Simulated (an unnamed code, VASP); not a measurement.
**CoO: VASP beside the unnamed code**

```
Co O
1.0
     2.66125    0.00000    0.00000
     0.00000    2.66125    2.66125
     0.00000    0.00000    5.32250
Co O
2 2
Cartesian
  0.0000 2.6613 7.9838
  0.0000 2.6613 5.3225
  1.3306 1.3306 1.3306
  1.3306 1.3306 3.9919
```

Alike in both runs: task single point; functional PBE; k mesh 10 × 10 × 5; occupations gaussian, width 0.02 eV; collinear spin; Hubbard terms Co d U = 3.32 eV.

```csv
,VASP,unnamed code
version,VASP 6.6.1,unnamed code
potentials or method,"VASP PAW PBE potentials, release 64 (Co_sv, O)","scalar-relativistic, plane waves, PAW"
plane-wave cutoff (eV),700,420
valence electrons in the cell,46,46
```

|  | VASP | unnamed code | unnamed code less VASP |
| --- | --- | --- | --- |
| gap on the k mesh at the Fermi level (eV) | 1.15 | 1.08 | -0.067 |
| least direct gap on the mesh (eV) | 1.72 | 1.65 | -0.070 |
| pressure (GPa) | -2.9 | -0.3 | +2.58 |
| net moment per atom (μB) | 0.00 | 0.00 | 0.000 |
| size of the moment on the site where the two differ most (μB) | 2.63 | 2.61 | -0.021 |

Site moments also hang on the region over which each program counts them. The programs project onto different local orbitals, so the same U acts differently, and such runs can settle in different states.

Run times:

- unnamed code: 11 s of wall time on 1 thread of an AMD EPYC 9R45 (Zen 5), started by `dft run input.yaml --threads 1 --pin off --max-ram 2560MiB --backend cpu --events-out ev --progress --plain --runs-dir out`.

Each run was timed once on a host shared with other jobs, which can slow it. A run may also have computed things that aren't shown. The unnamed code was a development build. These times show the scale of the cost.
